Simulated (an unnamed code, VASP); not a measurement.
Two plane-wave programs on LiNbO3

Contents of INCAR:

```
  PREC = Accurate
  ENCUT = 520
  EDIFF = 1E-6
  ISMEAR = 0
  SIGMA = 0.05
  LREAL = F
  LASPH = T
  NELM = 80
  ALGO = Normal
  ISIF = 2
  LWAVE = F
  LCHARG = F
  GGA = PE
  NBANDS = 45
```

KPOINTS

```
regular mesh
0
Gamma
  6 6 6
```

POSCAR

```
LiNbO3
1.0
    2.6724500000      1.5429397270      4.5984740720
   -2.6724500000      1.5429397270      4.5984740720
    0.0000000000     -3.0858794537      4.5984740721
Li Nb O
2 2 6
Direct
    0.2500000000      0.2500000000      0.2500000000
    0.7500000000      0.7500000000      0.7500000000
    0.0000000000      0.0000000000      0.0000000000
    0.5000000000      0.5000000000      0.5000000000
    0.1303353734      0.3696646266      0.7500000000
    0.7500000000      0.1303353734      0.3696646266
    0.3696646266      0.7500000000      0.1303353734
    0.8696646266      0.6303353734      0.2500000000
    0.2500000000      0.8696646266      0.6303353734
    0.6303353734      0.2500000000      0.8696646266
```

Input for the unnamed code:

```yaml
crystal:
  lattice:
    - [2.67245, 1.542939727, 4.598474072]
    - [-2.67245, 1.542939727, 4.598474072]
    - [0.0, -3.0858794537, 4.5984740721]
  atoms:
    - { symbol: Li, position: [0.25, 0.25, 0.25] }
    - { symbol: Li, position: [0.75, 0.75, 0.75] }
    - { symbol: Nb, position: [0.0, 0.0, 0.0] }
    - { symbol: Nb, position: [0.5, 0.5, 0.5] }
    - { symbol: O, position: [0.1303353734, 0.3696646266, 0.75] }
    - { symbol: O, position: [0.75, 0.1303353734, 0.3696646266] }
    - { symbol: O, position: [0.3696646266, 0.75, 0.1303353734] }
    - { symbol: O, position: [0.8696646266, 0.6303353734, 0.25] }
    - { symbol: O, position: [0.25, 0.8696646266, 0.6303353734] }
    - { symbol: O, position: [0.6303353734, 0.25, 0.8696646266] }
basis:
  ecutwfc: 520.0
kpoints:
  mp_grid: { grid: [6, 6, 6] }
hamiltonian:
  xc: pbe
  pseudopotentials: { kind: paw, paw: { folder: soft_1 } }
scf:
  occupations: { method: gaussian, width: 0.05 }
output:
  forces: true
  stress: true
  eigenvalues: true
```

Alike in both runs: task single point; functional PBE; k mesh 6 × 6 × 6; occupations gaussian, width 0.05 eV; no spin polarisation.

|  | VASP | unnamed code |
| --- | --- | --- |
| version | VASP 6.6.1 | unnamed code |
| potentials or method | VASP PAW PBE potentials, release 64 (Li_sv, Nb_sv, O) | scalar-relativistic, plane waves, PAW |
| plane-wave cutoff (eV) | 520 | 520 |
| valence electrons in the cell | 68 | 68 |

|  | VASP | unnamed code | unnamed code less VASP |
| --- | --- | --- | --- |
| gap on the k mesh at the Fermi level (eV) | 2.35 | 2.36 | +0.017 |
| least direct gap on the mesh (eV) | 2.43 | 2.44 | +0.011 |
| rms of the force components (eV/Å) | 0.165 | 0.158 | -0.0066 |

Atom by atom the forces differ by 0.007 eV/Å (rms over components). With one functional, cell and mesh, what is left measures potentials, basis and numerics.

Noted on VASP's run: the cutoff is under 1.25 times that of the potentials, so the pressure is a little rough.

Cost of the runs:

- unnamed code: 13 s of wall time on 2 threads of an Arm Neoverse N1, started by `dft run input.yaml --threads 2 --pin off --max-ram 4096MiB --backend cpu --events-out ev --progress --plain --runs-dir out`.

Each run was timed once on a shared host, so it is rough. A time includes anything else that the run computed. The unnamed code was a development build. These times show the scale of the cost.
